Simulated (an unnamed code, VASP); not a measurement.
One calculation of Y, two programs

```
Y
1.0
     2.51336    2.51336    0.00000
    -2.51336    2.51336    0.00000
     0.00000    0.00000    5.02671
Y
2
Cartesian
  0.0000 0.0000 0.0000
  0.0000 2.5134 2.5134
```

Change from the starting cell: equal strain along all axes, cell held, atoms relaxed: +1.0 %.

Alike in both runs: task single point; functional PBEsol; k mesh 14 × 14 × 10; occupations gaussian, width 0.1 eV; no spin polarisation.

```csv
,VASP,unnamed code
version,VASP 6.6.1,unnamed code
potentials or method,"VASP PAW PBE potentials, release 64 (Y_sv)","scalar-relativistic, plane waves, PAW"
plane-wave cutoff (eV),520,420
valence electrons in the cell,22,22
```

The unnamed code gave:

```
gap on the k mesh at the Fermi level (eV) : none
pressure (GPa)                            : -1.2
```

Task: Estimate VASP's values.

Result: gap on the k mesh at the Fermi level (eV): none; pressure (GPa): -1.3.

VASP's potentials were made for PBE, not for PBEsol. A gap of «none» marks a metal or a gap that the smearing closes.

Run times:

|  | VASP | unnamed code |
| --- | --- | --- |
| wall time | not given | 7.8 s |
| run on | 1 core | 1 thread |
| processor | Intel Xeon 6975P-C (Granite Rapids) | Arm Neoverse V1 |
| launch command | `mpirun -np 1 vasp_std > vasp.out` | `dft run input.yaml --threads 1 --pin off --max-ram 2560MiB --backend cpu --events-out ev --progress --plain --runs-dir out` |

Each run was timed once on a host shared with other jobs, which can slow it. A time includes anything else that the run computed. The unnamed code was a development build.
